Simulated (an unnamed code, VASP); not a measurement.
## Two plane-wave programs on Li

```
Li
1.0
     0.00000    3.07838    3.07838
     3.07838    0.00000    3.07838
     3.07838    3.07838    0.00000
Li
2
Direct
  0.12500 0.12500 0.12500
  0.87500 0.87500 0.87500
```

Alike in both runs: task relaxation of cell and atoms; functional r2SCAN; k mesh 9 × 9 × 9; occupations fermi-dirac, width 0.1 eV; no spin polarisation.

|  | VASP | unnamed code |
| --- | --- | --- |
| version | VASP 6.6.1 | unnamed code |
| potentials or method | VASP PAW PBE potentials, release 64 (Li_sv), cutoff 600 eV | plane waves (500 eV) with PAW, scalar-relativistic |
| valence electrons in the cell | 6 | 6 |

The unnamed code gave:

| Quantity | Value |
| --- | --- |
| relaxed volume (Å³/atom) | 26.17 |
| relaxed cell length with the largest relative difference (Å) | 4.199 |

Q: What did VASP give for the same quantities?

A: Relaxed volume (Å³/atom): 24.07; relaxed cell length with the largest relative difference (Å): 4.083.

VASP's potentials were made for PBE, not for r2SCAN. One of these differences is far larger than is usual between the two programs; its cause wasn't traced.

Noted on VASP's run: the cutoff is short for stress, so the pressure is rough; the volume moved by over 15 %.

Time and hardware:

|  | VASP | unnamed code |
| --- | --- | --- |
| wall time | not given | 13 s |
| run on | 1 core | 1 thread |
| processor | Intel Xeon 6975P-C (Granite Rapids) | Intel Xeon Platinum 8259CL (Skylake/Cascade Lake) |
| launch command | `mpirun -np 1 vasp_std > vasp.out` | `dft run input.yaml --threads 1 --pin off --max-ram 3584MiB --backend cpu --events-out ev --progress --plain --runs-dir out` |

Each time is that of a single run on a host shared with other jobs, which can slow it. The unnamed code's time covers its whole relaxation, of 5 steps. The unnamed code was a development build. These times show the scale of the cost.
